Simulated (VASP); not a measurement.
# Si16HC16 (a cell with a defect) in VASP: further runs, part 2 of 2

VASP 6.6.1. Earlier steps stand in the parts before.

## 4. Relaxation of the atoms, PBE

INCAR

```
SYSTEM = Si16HC16
  PREC = Accurate
  ENCUT = 520
  EDIFF = 1E-7
  ISMEAR = -1
  SIGMA = 0.01
  LREAL = Auto
  LASPH = .True.
  NELM = 120
  ALGO = Normal
  ISIF = 2
  LWAVE = .False.
  LCHARG = .False.
  GGA = PE
  IBRION = 2
  NSW = 90
  EDIFFG = -0.02
  NELECT = 130.0
  GGA_COMPAT = .False.
  NELMIN = 4
```

KPOINTS

```
regular mesh
0
Gamma
  1 1 1
  0 0 0
```

POSCAR

```
Si16HC16
1.0
    6.1882622200      0.0000000600      0.0000000000
   -3.0941311600      5.3591922600      0.0000000000
    0.0000000000      0.0000000000     10.1293014700
Si C H
16 16 1
Direct
    0.3333333300      0.1666666700      0.9378448200
    0.1666666700      0.3333333300      0.4378448200
    0.0000000000      0.0000000000      0.6878996800
    0.0000000000      0.0000000000      0.1878996800
    0.3333333300      0.6666666700      0.9378448200
    0.1666666700      0.8333333300      0.4378448200
    0.0000000000      0.5000000000      0.6878996800
    0.0000000000      0.5000000000      0.1878996800
    0.8333333300      0.1666666700      0.9378448200
    0.6666666700      0.3333333300      0.4378448200
    0.5000000000      0.0000000000      0.6878996800
    0.5000000000      0.0000000000      0.1878996800
    0.8333333300      0.6666666700      0.9378448200
    0.6666666700      0.8333333300      0.4378448200
    0.5000000000      0.5000000000      0.6878996800
    0.5000000000      0.5000000000      0.1878996800
    0.3333333300      0.1666666700      0.7498067800
    0.1666666700      0.3333333300      0.2498067800
    0.0000000000      0.0000000000      0.5004477300
    0.0000000000      0.0000000000      0.0004477300
    0.3333333300      0.6666666700      0.7498067800
    0.1666666700      0.8333333300      0.2498067800
    0.0000000000      0.5000000000      0.5004477300
    0.0000000000      0.5000000000      0.0004477300
    0.8333333300      0.1666666700      0.7498067800
    0.6666666700      0.3333333300      0.2498067800
    0.5000000000      0.0000000000      0.5004477300
    0.5000000000      0.0000000000      0.0004477300
    0.8333333300      0.6666666700      0.7498067800
    0.6666666700      0.8333333300      0.2498067800
    0.5000000000      0.5000000000      0.5004477300
    0.5000000000      0.5000000000      0.0004477300
    0.1666670000      0.3333330000      0.8438220000
```

Command:

```
cat potpaw_PBE.64/Si/POTCAR potpaw_PBE.64/C/POTCAR potpaw_PBE.64/H/POTCAR > POTCAR
mpirun -np 1 vasp_gam > vasp.out
```

Wall time 16 min (1 thread of Intel Xeon (Emerald Rapids), shared host); peak memory 0.46 GiB.

The run converged. Its results:

```
Free energy                  : -213.8545 eV
Energy gained by relaxing    : 22.3 meV/atom
Ionic steps                  : 16
Largest force after relaxing : 0.010 eV/Å
```

Forces on the atoms (eV/Å):
```
Si   0.003 -0.002 -0.009
Si   0.000  0.000 -0.004
Si   0.000  0.008  0.003
Si   0.000 -0.002 -0.004
Si   0.000  0.003 -0.009
Si  -0.002 -0.001  0.008
Si   0.006 -0.004  0.003
Si  -0.002  0.001 -0.004
Si  -0.003 -0.002 -0.009
Si   0.000  0.002  0.008
Si   0.000  0.000 -0.007
Si   0.000  0.000  0.007
Si   0.000  0.000  0.001
Si   0.002 -0.001  0.008
Si  -0.006 -0.004  0.003
Si   0.002  0.001 -0.004
C   -0.002  0.001  0.005
C    0.000  0.000 -0.009
C    0.000  0.009 -0.005
C    0.000  0.000 -0.003
C    0.000 -0.002  0.005
C   -0.006 -0.003  0.007
C    0.008 -0.004 -0.005
C    0.000  0.000 -0.003
C    0.002  0.001  0.005
C    0.000  0.007  0.007
C    0.000  0.000  0.010
C    0.000  0.000  0.001
C    0.000  0.000 -0.010
C    0.006 -0.003  0.007
C   -0.008 -0.004 -0.005
C    0.000  0.000 -0.003
H    0.000  0.000  0.008
```

The path:
```tsv
step	energy change (eV)	largest force (eV/Å)	pressure (GPa)
1	0.0000	1.8505	10.22
2	-0.3319	1.5101	10.35
3	-0.3960	1.5962	10.22
4	-0.5511	1.1949	10.18
5	-0.5915	0.8311	10.22
6	-0.6896	0.4262	10.19
7	-0.6986	0.5323	10.20
8	-0.7261	0.1940	10.17
9	-0.7269	0.2324	10.17
10	-0.7331	0.0843	10.16
11	-0.7332	0.0756	10.17
12	-0.7348	0.0520	10.18
13	-0.7348	0.0529	10.18
14	-0.7352	0.0326	10.18
15	-0.7352	0.0385	10.19
16	-0.7354	0.0104	10.18
```

Final structure:
```
CELL_PARAMETERS angstrom
6.18826 0.00000 0.00000
-3.09413 5.35919 0.00000
0.00000 0.00000 10.12930
ATOMIC_POSITIONS crystal
Si 0.32748 0.17252 0.93598
Si 0.16667 0.33333 0.43708
Si 0.99978 0.99957 0.68886
Si 0.99831 0.99662 0.18651
Si 0.32748 0.65495 0.93598
Si 0.16756 0.83378 0.43653
Si 0.99978 0.50022 0.68886
Si 0.99831 0.50169 0.18651
Si 0.84505 0.17252 0.93598
Si 0.66622 0.33244 0.43653
Si 0.50000 0.00000 0.68720
Si 0.50000 0.00000 0.18356
Si 0.83333 0.66667 0.94336
Si 0.66622 0.83378 0.43653
Si 0.50043 0.50022 0.68886
Si 0.50338 0.50169 0.18651
C 0.33393 0.16607 0.74576
C 0.16667 0.33333 0.24750
C 0.99962 0.99923 0.49859
C 0.99692 0.99384 0.00114
C 0.33393 0.66786 0.74576
C 0.16779 0.83390 0.24841
C 0.99962 0.50038 0.49859
C 0.99692 0.50308 0.00114
C 0.83214 0.16607 0.74576
C 0.66610 0.33221 0.24841
C 0.50000 0.00000 0.49711
C 0.50000 0.00000 0.99511
C 0.83333 0.66667 0.75084
C 0.66610 0.83390 0.24841
C 0.50077 0.50038 0.49859
C 0.50616 0.50308 0.00114
H 0.16667 0.33333 0.88472
```

Levels at points of the mesh, in eV from the Fermi level:
| k point | band 62 | band 63 | band 64 | band 65 | band 66 | band 67 | band 68 | band 69 |
| --- | --- | --- | --- | --- | --- | --- | --- | --- |
| (0.00, 0.00, 0.00) | -0.92 | -0.33 | -0.31 | -0.31 | 1.55 | 1.55 | 1.62 | 1.89 |

Caveat: the k points lie up to 1.17 Å⁻¹ apart, too coarse for converged energies, forces and pressures; the cell carries a net charge on a neutralising background, which shifts energy and pressure; the cell is charged against a uniform background, so pressure and absolute levels hang on convention.

## 5. Single point, PBE

INCAR

```
SYSTEM = Si16HC16
  PREC = Accurate
  ENCUT = 520
  EDIFF = 1E-6
  ISMEAR = -1
  SIGMA = 0.01
  LREAL = Auto
  LASPH = .True.
  NELM = 120
  ALGO = Normal
  ISIF = 2
  LWAVE = .False.
  LCHARG = .False.
  GGA = PE
  NELECT = 130.0
  NBANDS = 86
  GGA_COMPAT = .False.
```

KPOINTS

```
Automatic mesh
0
Gamma
  1 1 1
  0 0 0
```

POSCAR

```
Si16HC16
1.0
    6.1882622200      0.0000000600      0.0000000000
   -3.0941311600      5.3591922600      0.0000000000
    0.0000000000      0.0000000000     10.1293014700
Si C H
16 16 1
Direct
    0.3307587180      0.1686472394      0.9378702992
    0.1621437033      0.3350241796      0.4393735356
    0.0010998530     -0.0019209985      0.6869814291
   -0.0024822478      0.0028422194      0.1892239071
    0.3310291469      0.6697809681      0.9378130395
    0.1644137805      0.8361418611      0.4419672979
    0.0013306757      0.5106120227      0.6871785799
   -0.0024652759      0.5025660341      0.1891861947
    0.8310439710      0.1693199098      0.9357522854
    0.6653680840      0.3351325858      0.4393358232
    0.4897856764     -0.0015192643      0.6868681933
    0.4980808922      0.0030038053      0.1892041624
    0.8310511726      0.6694973377      0.9378319945
    0.6653530559      0.8381552186      0.4392631627
    0.4971506673      0.5023066611      0.6908779466
    0.4976781734      0.5028442421      0.1936970684
    0.3271654324      0.1616413329      0.7463110879
    0.1633134292      0.3356093424      0.2501985954
   -0.0025479686      0.0027392188      0.4985803824
   -0.0025555673      0.0026619683      0.0001338691
    0.3277093050      0.6727817935      0.7465252192
    0.1644892769      0.8361748884      0.2492407801
   -0.0024627813      0.5026563462      0.4987269867
   -0.0024639449      0.5025014721      0.0000155983
    0.8310118632      0.1692531087      0.7463537365
    0.6648510335      0.3357920136      0.2502111333
    0.4980233633      0.0029181581      0.4985191738
    0.4981802438      0.0029394299      0.0001359422
    0.8363902669      0.6720947440      0.7466253248
    0.6648256566      0.8369992608      0.2501762839
    0.4975190959      0.5027141852      0.4988109017
    0.4976500429      0.5027427342      0.0059870861
    0.4929133308      0.4971243503      0.8366447603
```

Potentials or basis: VASP PAW PBE potentials, release 64 (Si, C, H).

Command:

```
cat potpaw_PBE.64/Si/POTCAR potpaw_PBE.64/C/POTCAR potpaw_PBE.64/H/POTCAR > POTCAR
mpirun -np 1 vasp_gam > vasp.out
```

OUTCAR:

```text
SYSTEM = Si16HC16
   PREC = Accurate
   ENCUT = 520
   EDIFF = 1E-6
   ISMEAR = -1
   LREAL = Auto
   LASPH = .True.
   NELM = 120
   ISIF = 2
   GGA = PE
   NELECT = 130.0

 ion  position               nearest neighbor table
   1  0.331  0.169  0.938-  28 1.89  20 1.89  32 1.92  17 1.94  15 3.08   5 3.09  13 3.09   9 3.09
                             9 3.09  11 3.09   3 3.10  13 3.10   5 3.10  12 3.11   4 3.11
   2  0.162  0.335  0.439-  19 1.88  23 1.88  31 1.90  18 1.92  16 3.07  10 3.07  14 3.07   7 3.09
                             3 3.09   6 3.09   6 3.09   4 3.10   8 3.10  10 3.11  14 3.11  15 3.12
   3  0.001  0.998  0.687-  17 1.85  29 1.85  19 1.91  25 1.93   7 3.02  11 3.02   6 3.03  14 3.09
                             2 3.09  13 3.09  15 3.09   1 3.10  15 3.10   9 3.11
   4  0.998  0.003  0.189-  30 1.89  18 1.89  22 1.89  20 1.92  12 3.09   8 3.09  16 3.09  16 3.09
                            14 3.10   8 3.10   2 3.10  12 3.10   1 3.11  13 3.11   6 3.12   9 3.13
   5  0.331  0.670  0.938-  28 1.89  24 1.90  32 1.92  21 1.94  15 3.07   1 3.09  11 3.09   9 3.09
                            13 3.09   7 3.09  13 3.10   9 3.10   1 3.10  12 3.11   8 3.11  16 3.15
   6  0.164  0.836  0.442-  19 1.88  27 1.88  23 1.88  22 1.95  11 3.03   3 3.03   7 3.04  14 3.09
                            10 3.09   2 3.09   2 3.09  10 3.09  14 3.09   4 3.12   8 3.12  12 3.12
   7  0.001  0.511  0.687-  21 1.85  29 1.85  23 1.91  25 1.93   3 3.02  11 3.02   6 3.04  10 3.09
                             2 3.09  13 3.09   5 3.09  15 3.09  15 3.09   9 3.11
   8  0.998  0.503  0.189-  26 1.89  18 1.89  22 1.89  24 1.92  12 3.09   4 3.09  16 3.09  16 3.09
                             4 3.10  10 3.10   2 3.10  12 3.10  13 3.11   5 3.11   6 3.12   9 3.13
   9  0.831  0.169  0.936-  28 1.90  20 1.90  24 1.90  25 1.92   5 3.09  13 3.09   1 3.09   1 3.09
                            13 3.10   5 3.10   7 3.11   3 3.11  11 3.11  12 3.13   4 3.13   8 3.13
  10  0.665  0.335  0.439-  27 1.88  23 1.88  31 1.90  26 1.92  16 3.07   2 3.07  14 3.08  11 3.09
                             7 3.09   6 3.09   6 3.09  12 3.10   8 3.10  14 3.11   2 3.11  15 3.12
  11  0.490  0.998  0.687-  17 1.85  21 1.85  27 1.91  25 1.93   7 3.02   3 3.02   6 3.03  14 3.09
                            10 3.09   5 3.09  15 3.09   1 3.09  15 3.10   9 3.11
  12  0.498  0.003  0.189-  30 1.89  26 1.89  22 1.89  28 1.92   8 3.09   4 3.09  16 3.09  16 3.09
                            14 3.10  10 3.10   4 3.10   8 3.10   1 3.11   5 3.11   6 3.12   9 3.13
  13  0.831  0.669  0.938-  20 1.89  24 1.89  32 1.92  29 1.94  15 3.08   1 3.09   3 3.09   7 3.09
                             5 3.09   9 3.09   5 3.10   9 3.10   1 3.10   8 3.11   4 3.11  16 3.15
  14  0.665  0.838  0.439-  27 1.88  19 1.88  31 1.90  30 1.92  16 3.07   2 3.07  10 3.08  11 3.09
                             3 3.09   6 3.09   6 3.09   4 3.10  12 3.10  10 3.11   2 3.11  15 3.12
  15  0.497  0.502  0.691-  33 1.48  29 1.90  21 1.91  17 1.91  31 1.95   5 3.07   1 3.08  13 3.08
                            11 3.09   3 3.09   7 3.09   7 3.09  11 3.10   3 3.10   2 3.12  10 3.12
  16  0.498  0.503  0.194-  30 1.88  26 1.88  18 1.88  32 1.90  14 3.07  10 3.07   2 3.07   4 3.09
                            12 3.09   8 3.09   8 3.09  12 3.09   4 3.09  13 3.15   5 3.15
  17  0.327  0.162  0.746-  11 1.85   3 1.85  15 1.91   1 1.94
  18  0.163  0.336  0.250-  16 1.88   8 1.89   4 1.89   2 1.92
  19  0.997  0.003  0.499-   6 1.88  14 1.88   2 1.88   3 1.91
  20  0.997  0.003  0.000-  13 1.89   1 1.89   9 1.90   4 1.92
  21  0.328  0.673  0.747-  11 1.85   7 1.85  15 1.91   5 1.94
  22  0.164  0.836  0.249-  12 1.89   8 1.89   4 1.89   6 1.95
[... 8 lines left out ...]
  31  0.498  0.503  0.499-   2 1.90  10 1.90  14 1.90  15 1.95
  32  0.498  0.503  0.006-  16 1.90  13 1.92   5 1.92   1 1.92
  33  0.493  0.497  0.837-  15 1.48

  LATTYP: Found a hexagonal cell.
 ALAT       =     6.1882622200
 C/A-ratio  =     1.6368571838

  Lattice vectors:

 A1 = (   6.1882622200,   0.0000000600,   0.0000000000)
 A2 = (  -3.0941311600,   5.3591922600,   0.0000000000)
 A3 = (   0.0000000000,   0.0000000000,  10.1293014700)

Analysis of symmetry for initial positions (statically):
=====================================================================
 Subroutine PRICEL returns:
 Original cell was already a primitive cell.

 Routine SETGRP: Setting up the symmetry group for a
 hexagonal supercell.

 Subroutine GETGRP returns: Found  1 space group operations
 (whereof  1 operations were pure point group operations)
[... 153 lines left out ...]
   NELM   =    120;   NELMIN=  2; NELMDL= -5     # of ELM steps
   EDIFF  = 0.1E-05   stopping-criterion for ELM
   LREAL  =      T    real-space projection
   EDIFFG = 0.1E-04   stopping-criterion for IOM
   NSW    =      0    number of steps for IOM
   IBRION =     -1    ionic relax: 0-MD 1-quasi-New 2-CG
   NFREE  =      0    steps in history (QN), initial steepest desc. (CG)
   ISIF   =      2    stress and relaxation
   ISYM   =      2    0-nonsym 1-usesym 2-fastsym
   POTIM  = 0.5000    time-step for ionic-motion
   TEBEG  =    0.0;   TEEND  =   0.0 temperature during run
   PSTRESS=    0.0 pullay stress
   NELECT =     130.0000    total number of electrons
   NUPDOWN=      -1.0000    fix difference up-down
   EMIN   =  10.00;   EMAX   =-10.00  energy-range for DOS
   EFERMI =   0.00;   METHOD = LEGACY
   ISMEAR =    -1;   SIGMA  =   0.01  broadening in eV -4-tet -1-fermi 0-gaus
   EFERMI_NEDOS =   21; number of points for ismear=-14 and -15
   IALGO  =     38    algorithm
   IMIX   =      4    mixing-type and parameters
     AMIX     =   0.40;   BMIX     =  1.00
     AMIX_MAG =   1.60;   BMIX_MAG =  1.00
  volume/ion in A,a.u.               =      10.18        68.70
  Fermi-wavevector in a.u.,A,eV,Ry     =   1.192999  2.254441 19.364448  1.423247
  Thomas-Fermi vector in A             =   2.329024
   LORBIT       =      0    0 simple, 1 ext, 2 COOP (PROOUT), +10 PAW based schemes
   GGA     = PE    functional components
   LHFCALC =     F    Hartree Fock is set to
   AEXX    =    0.0000 exact exchange contribution
   IVDW    =     0    specifies the selected vdW correction
   LEPSILON=     F    determine dielectric tensor
   LRPA    =     F    only Hartree local field effects (RPA)
 non-spin polarized calculation
  energy-cutoff  :      520.00
  volume of cell :      335.93
 maximum number of plane-waves:      4519
 NGX is ok and might be reduce to    48

 number of electron     130.0000002 magnetization

 Free energy of the ion-electron system (eV)
  ---------------------------------------------------
  ext. energy  EPLUGINS =         0.00000000
  ---------------------------------------------------
  free energy    TOTEN  =      -212.02724652 eV

  energy without entropy =     -212.02724652  energy(sigma->0) =     -212.02724652

 E-fermi :   8.9904     XC(G=0): -11.2907

 val. band max:        8.7118110583   @ k =   0.0000   0.0000   0.0000
 cond. band min:      10.2672545502   @ k =   0.0000   0.0000   0.0000
 fundamental gap:      1.5554434919
 Fermi energy:         8.9904439304

 k-point     1 :       0.0000    0.0000    0.0000
  band No.  band energies     occupation
      1      -7.2913      2.00000
      2      -6.1789      2.00000
      3      -6.0048      2.00000
      4      -3.9602      2.00000
      5      -3.8556      2.00000
      6      -3.8543      2.00000
[... 69 lines left out ...]
     76      12.7241      0.00000
     77      12.7304      0.00000
 [bands above 77 left out]

------------------------ aborting loop because EDIFF is reached ----------------------------------------

  FORCE on cell =-STRESS in cart. coord.  units (eV):
  Direction    XX          YY          ZZ          XY          YZ          ZX
  --------------------------------------------------------------------------------------
  -------------------------------------------------------------------------------------
  Total       33.7852491     34.2781892      2.5925708     -0.1224594      0.0625975      0.0277164
  in kB      161.1351037    163.4861281     12.3649870     -0.5840571      0.2985522      0.1321902
  external PRESSURE =     112.3287396 kB  Pullay stress =       0.0000000 kB

 VOLUME and BASIS-vectors are now :
 -----------------------------------------------------------------------------
  energy-cutoff  :      520.00
  volume of cell :      335.93
      direct lattice vectors                 reciprocal lattice vectors
     6.188262220  0.000000060  0.000000000     0.161596254  0.093297643  0.000000000
    -3.094131160  5.359192260  0.000000000    -0.000000002  0.186595283  0.000000000
     0.000000000  0.000000000 10.129301470     0.000000000  0.000000000  0.098723491

 POSITION                                       TOTAL-FORCE (eV/Angst)
 -----------------------------------------------------------------------------------
      1.52501      0.90381      9.49997        -0.007342      0.012538     -0.015068
     -0.03322      1.79546      4.45055        -0.029200     -0.017306      0.004723
     -3.08138      5.34890      6.95864         0.006738      0.033850      0.000706
      6.16411      0.01523      1.91671         0.000427      0.004092      0.003598
     -0.02390      3.58948      9.49939         0.004158     -0.010621     -0.007110
     -1.56970      4.48105      4.47682        -0.003293     -0.001462      0.019823
[... 25 lines left out ...]
      1.52404      2.69429      0.06065        -0.009363     -0.015638      0.007519
      1.51211      2.66418      8.47463         0.014301      0.064389     -0.027684
 -----------------------------------------------------------------------------------
    total drift:                                0.086023     -0.045623      0.036264

  FREE ENERGIE OF THE ION-ELECTRON SYSTEM (eV)
  ---------------------------------------------------
  free  energy   TOTEN  =      -212.0272465189 eV

  energy  without entropy=     -212.0272465189  energy(sigma->0) =     -212.02724652
```

Run time: 68 s. Hardware: 1 thread of Intel Xeon 8481C, shared host; peak memory 0.39 GiB.

What came out:

```yaml
Free_energy: -212.0272 eV
Largest_force: 0.072 eV/Å
```

Forces on the atoms (eV/Å):
```
Si  -0.007  0.013 -0.015
Si  -0.029 -0.017  0.005
Si   0.007  0.034  0.001
Si   0.000  0.004  0.004
Si   0.004 -0.011 -0.007
Si  -0.003 -0.001  0.020
Si   0.009 -0.005 -0.007
Si   0.004  0.000 -0.005
Si  -0.001  0.003 -0.006
Si   0.029 -0.018  0.004
Si  -0.015  0.016  0.009
Si  -0.002 -0.001  0.013
Si  -0.005 -0.008 -0.006
Si  -0.001  0.036 -0.001
Si  -0.007 -0.008  0.032
Si   0.000 -0.004  0.027
C   -0.014 -0.030 -0.004
C    0.008  0.002 -0.012
C    0.002 -0.002  0.009
C   -0.003  0.016 -0.024
C   -0.014 -0.033 -0.001
C   -0.001 -0.001  0.000
C    0.003 -0.001  0.013
C    0.002 -0.004 -0.022
C    0.006  0.003 -0.002
C    0.007 -0.004 -0.010
C    0.009  0.000  0.005
C   -0.002  0.002 -0.012
C    0.009 -0.027  0.010
C    0.002  0.005 -0.005
C    0.000 -0.006  0.006
C   -0.009 -0.016  0.008
H    0.014  0.064 -0.028
```

Caveat: the k points lie up to 1.17 Å⁻¹ apart, too coarse for converged energies, forces and pressures; the cell carries a net charge on a neutralising background, which shifts energy and pressure; the cell is charged against a uniform background, so pressure and absolute levels hang on convention.
